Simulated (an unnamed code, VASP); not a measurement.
# GaAs: VASP beside the unnamed code

The input POSCAR:

```
GaAs
1.0
    0.0273834546      2.8321376990      2.8321376990
    2.8321376990      0.0273834546      2.8321376990
    2.8321376990      2.8321376990      0.0273834546
Ga As
1 1
Direct
    0.0006454996      0.0006454996      0.0006454996
    0.2493545004      0.2493545004      0.2493545004
```

The input INCAR.step1:

```
PREC     = Accurate       # precision mode
ENCUT    = 520            # plane-wave cutoff, eV
EDIFF    = 1E-5           # SCF threshold, eV
ISMEAR   = 0              # smearing method
SIGMA    = 0.01           # smearing width, eV
LREAL    = False          # projectors in reciprocal space
LASPH    = True           # aspherical terms in the spheres
NELM     = 80             # most SCF steps
ALGO     = Normal         # electronic algorithm
ISIF     = 2              # what is computed and relaxed
LWAVE    = True           # write WAVECAR
LCHARG   = False          # write CHGCAR
NBANDS   = 16             # bands
GGA      = PE             # functional
KPAR     = 4
```

INCAR.step2

```
PREC     = Accurate       # precision mode
ENCUT    = 520            # plane-wave cutoff, eV
EDIFF    = 1E-6           # SCF threshold, eV
ISMEAR   = 0              # smearing method
SIGMA    = 0.01           # smearing width, eV
LREAL    = False          # projectors in reciprocal space
LASPH    = True           # aspherical terms in the spheres
NELM     = 80             # most SCF steps
ALGO     = Normal         # electronic algorithm
ISIF     = 2              # what is computed and relaxed
LWAVE    = False          # write WAVECAR
LCHARG   = False          # write CHGCAR
GGA      = PE             # functional
LHFCALC  = True           # exact exchange
HFSCREEN = 0.2079         # screening, 1/A
PRECFOCK = Normal       
NBANDS   = 16             # bands
ISTART   = 1            
KPAR     = 4
```

File KPOINTS:

```
Automatic mesh
0
Gamma
  6 6 6
```

Input for the unnamed code:

```yaml
crystal:
  lattice:
    - [0.0273834546, 2.832137699, 2.832137699]
    - [2.832137699, 0.0273834546, 2.832137699]
    - [2.832137699, 2.832137699, 0.0273834546]
  atoms:
    - { symbol: Ga, position: [0.0006454996, 0.0006454996, 0.0006454996] }
    - { symbol: As, position: [0.2493545004, 0.2493545004, 0.2493545004] }
kpoints:
  mp_grid: { grid: [6, 6, 6] }
  band_path:
    path:
      - [0.0, 0.0, 0.0]
      - [-0.5, -0.5, 0.0]
      - [-0.375, -0.375, 0.25]
      - [-0.375, 0.0, 0.375]
      - [0.0, 0.0, 0.5]
      - [-0.5, -0.25, 0.25]
    npoints: 1
hamiltonian:
  xc: hse06
scf:
  occupations: { method: fixed }
  n_extra_bands: 4
output:
  forces: true
  stress: true
  eigenvalues: true
```

Change from the starting cell: epitaxial_111 strain -1.0%.

Alike in both runs: task single point; functional HSE06; k mesh 6 × 6 × 6; no spin polarisation.

```csv
,VASP,unnamed code
version,VASP 6.6.1,unnamed code
potentials or method,"VASP PAW PBE potentials, release 64 (Ga_d, As)","plane waves, PAW"
plane-wave cutoff (eV),520,420
occupations,"gaussian, width 0.01 eV",fixed
valence electrons in the cell,18,28
```

|  | VASP | unnamed code | unnamed code less VASP |
| --- | --- | --- | --- |
| gap on the k mesh at the Fermi level (eV) | 1.45 | 1.45 | +0.003 |
| pressure (GPa) | 1.7 | 1.9 | +0.15 |
| traceless stress, the component that is largest in VASP (GPa) | -0.61 | -0.61 | -0.002 |

VASP's potentials hold 18 valence electrons a cell and the unnamed code's 28, so a difference there can come from the potentials and not from the codes. The unnamed code's warnings: stress exchange threshold loose, stress scf threshold loose.

Time and hardware:

|  | VASP | unnamed code |
| --- | --- | --- |
| wall time | not given | 52 s |
| run on | 4 cores (one MPI rank each) | 2 threads |
| processor | virtual AMD Turin | AMD EPYC 7R13 (Zen 3) |
| GPUs | none | 1 NVIDIA H100 GPU |
| launch command | `mpirun -np 4 vasp_std > vasp.out` | not recorded |

Each run was timed once on a host shared with other jobs, which can slow it. A run may also have computed things that aren't shown. The unnamed code was a development build.
